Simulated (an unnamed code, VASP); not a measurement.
**One calculation of SnO, two programs**

```
Sn O
1.0
     3.70930    0.00000    0.00000
     0.00000    3.70930    0.00000
     0.00000    0.00000    4.65623
Sn O
2 2
Direct
  0.00000 0.50000 0.24560
  0.50000 0.00000 0.75440
  0.00000 0.00000 0.00000
  0.50000 0.50000 0.00000
```

Alike in both runs: task single point; functional LDA; k mesh 10 × 10 × 8; occupations gaussian, width 0.15 eV; no spin polarisation.

|  | VASP | unnamed code |
| --- | --- | --- |
| version | VASP 6.6.1 | unnamed code |
| potentials or method | VASP PAW LDA potentials, release 64 (Sn_d, O), cutoff 520 eV | scalar-relativistic, plane waves, PAW |
| valence electrons in the cell | 40 | 40 |

VASP gave:

* gap on the k mesh at the Fermi level (eV): none
* pressure (GPa): 4.3
* traceless stress, the component that is largest in VASP (GPa): -1.32
* rms of the force components (eV/Å): 0.224

**Question.** What did the unnamed code give for the same quantities?

**Answer.** gap on the k mesh at the Fermi level (eV): none; pressure (GPa): 3.7; traceless stress, the component that is largest in VASP (GPa): -1.32; rms of the force components (eV/Å): 0.161.

LDA's correlation is that of Perdew and Zunger in VASP and of Perdew and Wang (1992) in the unnamed code. Atom by atom the forces differ by 0.063 eV/Å (rms over components). A gap of «none» marks a metal or a gap that the smearing closes.

Cost of the runs:

|  | VASP | unnamed code |
| --- | --- | --- |
| wall time | not given | 13 s |
| run on | 1 core | 1 thread |
| processor | AMD EPYC 9R45 (Zen 5) | AMD EPYC 7R43 (Zen 3) |
| launch command | `mpirun -np 1 vasp_std > vasp.out` | `dft run input.yaml --threads 1 --pin off --max-ram 2048MiB --backend cpu --events-out ev --progress --plain --runs-dir out` |

Each time is that of a single run on a host shared with other jobs, which can slow it. A run may also have computed things that aren't shown. The unnamed code was a development build.
